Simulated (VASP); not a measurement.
Input of a VASP 6.6.1 run:

The input INCAR:

```
SYSTEM = Si17O32
PREC     = Accurate       ! precision mode
ENCUT    = 520            ! plane-wave cutoff, eV
EDIFF    = 1E-6           ! SCF threshold, eV
ISMEAR   = -1             ! smearing method
SIGMA    = 0.05           ! smearing width, eV
LREAL    = Auto         
LASPH    = .TRUE.         ! aspherical terms in the spheres
NELM     = 200            ! most SCF steps
ALGO     = Normal         ! electronic algorithm
ISIF     = 2              ! what is computed and relaxed
LWAVE    = .FALSE.        ! write WAVECAR
LCHARG   = .FALSE.        ! write CHGCAR
ISPIN    = 2              ! spin polarisation
MAGMOM   = 0 0 0 0 0 0 0.125 0.125 0 0.125 0 0 0 0 0 0 0.125 0 0 0 0 0 0 0 0 0.125 0.125 0 0 0 0 0 0 0 0 0 0 0 0.125 0 0 0 0 0 0.125 0 0 0 0 ! initial moments
LORBIT   = 11             ! projections on sites
GGA      = PS             ! functional
NELECT   = 259.0        
ISYM     = -1           
NBANDS   = 164            ! bands
GGA_COMPAT= .FALSE.
```

Contents of KPOINTS:

```
explicit points
1
Reciprocal
  0.25000000   0.25000000   0.25000000 1
```

POSCAR

```
Si17O32
1.0
    8.3886930000      0.0000000000      0.0000000000
    0.0000000000      8.3886930000      0.0000000000
    0.0000000000      0.0000000000      5.3570950000
Si O
17 32
Direct
    0.9995530000      0.9988350000      0.0004350000
    0.0039820000      0.9937550000      0.4971360000
    0.9992580000      0.5009270000      0.9956520000
    0.0003450000      0.5031660000      0.5016550000
    0.4987370000      0.0037060000      0.0043310000
    0.5012660000      0.0065760000      0.4913720000
    0.4950720000      0.4993430000      0.9988320000
    0.5018700000      0.4987940000      0.5010410000
    0.2466580000      0.2475530000      0.2495360000
    0.2504840000      0.2486790000      0.7504760000
    0.2500590000      0.7553340000      0.2457790000
    0.2495120000      0.7484250000      0.7466820000
    0.7494650000      0.2530620000      0.2524420000
    0.7490350000      0.2495400000      0.7544850000
    0.7491880000      0.7499190000      0.2485350000
    0.7528970000      0.7514060000      0.7515970000
    0.3948530000      0.3958120000      0.8059610000
    0.1486820000      0.1579650000      0.9975740000
    0.1563940000      0.1538020000      0.5062990000
    0.1543570000      0.6553290000      0.0008670000
    0.1516850000      0.6486500000      0.4987590000
    0.6502270000      0.1578990000      0.0025430000
    0.6496740000      0.1533130000      0.5002540000
    0.6497090000      0.6564320000      0.0104530000
    0.6528970000      0.6525170000      0.5029750000
    0.3447860000      0.3491750000      0.0049370000
    0.3477130000      0.3490550000      0.5010960000
    0.3484570000      0.8506550000      0.9970460000
    0.3451060000      0.8443480000      0.4965200000
    0.8453120000      0.3525400000      0.0032560000
    0.8478800000      0.3468400000      0.4954280000
    0.8451610000      0.8476070000      0.9947890000
    0.8427410000      0.8491150000      0.5021980000
    0.0938420000      0.3994110000      0.2574840000
    0.0977570000      0.4019640000      0.7494580000
    0.0990210000      0.9014380000      0.2506060000
    0.0972540000      0.9010010000      0.7514740000
    0.5988160000      0.4025090000      0.2494630000
    0.5918860000      0.4007510000      0.7489160000
    0.5973930000      0.9039010000      0.2518910000
    0.5932360000      0.9002910000      0.7541060000
    0.4034540000      0.0953220000      0.2512390000
    0.4047540000      0.0946640000      0.7478400000
    0.4037290000      0.6001520000      0.2497460000
    0.3975150000      0.5982330000      0.7506060000
    0.9019810000      0.0993130000      0.2535840000
    0.9029130000      0.0963140000      0.7467580000
    0.9050480000      0.5964210000      0.2481640000
    0.9025500000      0.5960580000      0.7499750000
```

Potentials or basis: VASP PAW PBE potentials, release 64 (Si, O).

The run is started by

```bash
$ cat potpaw_PBE.64/Si/POTCAR potpaw_PBE.64/O/POTCAR > POTCAR
$ mpirun -np 1 vasp_std > vasp.out
```

Predict the site moments.

Si +0.00, -0.00, +0.22, +0.02, +0.04, +0.01, +0.23 (each value once); O +0.01, -0.00, +0.00, +0.10, +0.04, +0.05 (each value once) μB.

Predict the largest force.

49.554 eV/Å.

Forces in eV/Å, atoms in the order of the input:
```
Si   -0.881   0.530  -0.444
Si   -1.384   1.227   0.894
Si   -0.025  -0.233   1.102
Si   -0.356  -0.647  -0.606
Si    1.031  -1.964  -1.787
Si    0.725  -2.418   2.553
Si   21.138  22.227  26.824
Si    4.031   5.038  -9.440
Si   -1.915  -0.674   1.077
Si  -13.727 -14.061  -4.619
Si    0.415  -0.767   0.533
Si   -1.392   2.359  -0.256
Si    0.810  -0.370   0.209
Si    2.691  -1.603  -1.075
Si    0.169   0.267   0.528
Si   -1.213   0.362  -0.011
Si    2.203   1.500 -41.793
O     0.489  -0.731   0.711
O     0.051  -0.320  -0.997
O     0.003  -0.666  -0.419
O     0.542   0.655   0.126
O    -0.136   0.020  -0.221
O     0.351   0.735   0.215
O    -0.213  -1.086  -1.769
O    -0.517  -0.774   0.457
O   -15.878 -14.769  44.557
O     1.930   1.858  -8.166
O    -0.570  -0.725   0.040
O     0.253   0.559   0.222
O    -0.579  -0.655  -0.889
O    -0.523   0.150   1.259
O     0.662   0.224   1.037
O     0.740  -0.230  -0.622
O     0.978   0.019  -1.111
O    -1.376   1.024   0.173
O    -0.489   0.495  -0.346
O     0.069   0.016  -0.183
O    -0.613   0.111   0.709
O     4.314  -1.154  -4.033
O    -0.163   0.369  -0.238
O     0.362   0.415  -0.470
O    -1.280   1.697  -0.644
O    -0.035  -0.422   0.130
O    -0.222  -0.452   0.709
O    -0.430   2.515  -3.983
O     0.648  -0.806  -0.475
O     0.001   0.096   0.410
O    -0.409   0.639   0.081
O    -0.277   0.418   0.038
```

Caveat: the cell carries a net charge on a neutralising background, which shifts energy and pressure; atoms lie so close that the PAW spheres overlap strongly, which falsifies energies and pressures; the PAW data sets were made with another functional, which shifts forces and pressure a little.

Cost: the PBEsol single point behind this (49 atoms in its input) took 3.2 min of wall time on one MPI rank of Intel Xeon 6975P-C (Granite Rapids). The host was shared, so the time is rough.
